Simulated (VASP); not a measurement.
Input of a VASP 6.6.1 run:

The input POSCAR:

```
Al2SbP
1.0
    4.1015378803      0.0000000000      0.0000000000
    0.0000000000      7.1158355510      0.0000000000
    0.0000000000      0.0000000000      6.7541677471
P Sb Al
2 2 4
Direct
    0.0000000000      0.6591638756     -0.0000699194
    0.0000000000      0.3408361244      0.4999300806
    0.5000000000      0.1696050396      0.0011857635
    0.5000000000      0.8303949604      0.5011857635
    0.0000000000      0.6459055893      0.3547728462
    0.5000000000      0.1901759888      0.3941113097
    0.5000000000      0.8098240112      0.8941113097
    0.0000000000      0.3540944107      0.8547728462
```

File INCAR.step1:

```
PREC = Accurate
ENCUT = 400
EDIFF = 1E-5
ISMEAR = 0
SIGMA = 0.01
LREAL = F
LASPH = T
NELM = 120
ALGO = Normal
ISIF = 2
LWAVE = T
GGA = PE
NBANDS = 26
GGA_COMPAT = F
```

INCAR.step2

```
PREC = Accurate
ENCUT = 400
EDIFF = 1E-6
ISMEAR = 0
SIGMA = 0.01
LREAL = F
LASPH = T
NELM = 120
ALGO = Normal
ISIF = 2
LWAVE = F
LCHARG = T
GGA = PE
LHFCALC = T
AEXX = 0.25
PRECFOCK = Normal
LELF = T
LVHAR = T
ISTART = 1
NBANDS = 26
GGA_COMPAT = F
```

KPOINTS

```
Automatic mesh
0
Gamma
  4 2 2
```

Potentials or basis: VASP PAW PBE potentials, release 64 (P, Sb, Al).

Launch:

```bash
$ cat potpaw_PBE.64/P/POTCAR potpaw_PBE.64/Sb/POTCAR potpaw_PBE.64/Al/POTCAR > POTCAR
$ cp INCAR.step1 INCAR
$ mpirun -np 1 vasp_std > vasp.out
$ cp INCAR.step2 INCAR
$ mpirun -np 1 vasp_std > vasp.out
```

(1) Estimate the largest force.

(2) What does it give for the band gap on the k mesh?

## Answers

(1) 0.075 eV/Å.

(2) 2.21 eV.

Caveat: the k points lie up to 0.47 Å⁻¹ apart; the PAW data sets were made with another functional, which shifts forces and pressure a little; spin-orbit coupling is left out, which moves the levels of the heavy elements.

Cost: the PBE0 single point behind this (8 atoms in its input) needed 20 min of wall time on one MPI rank of Intel Xeon 8259CL. The host was shared with other jobs.
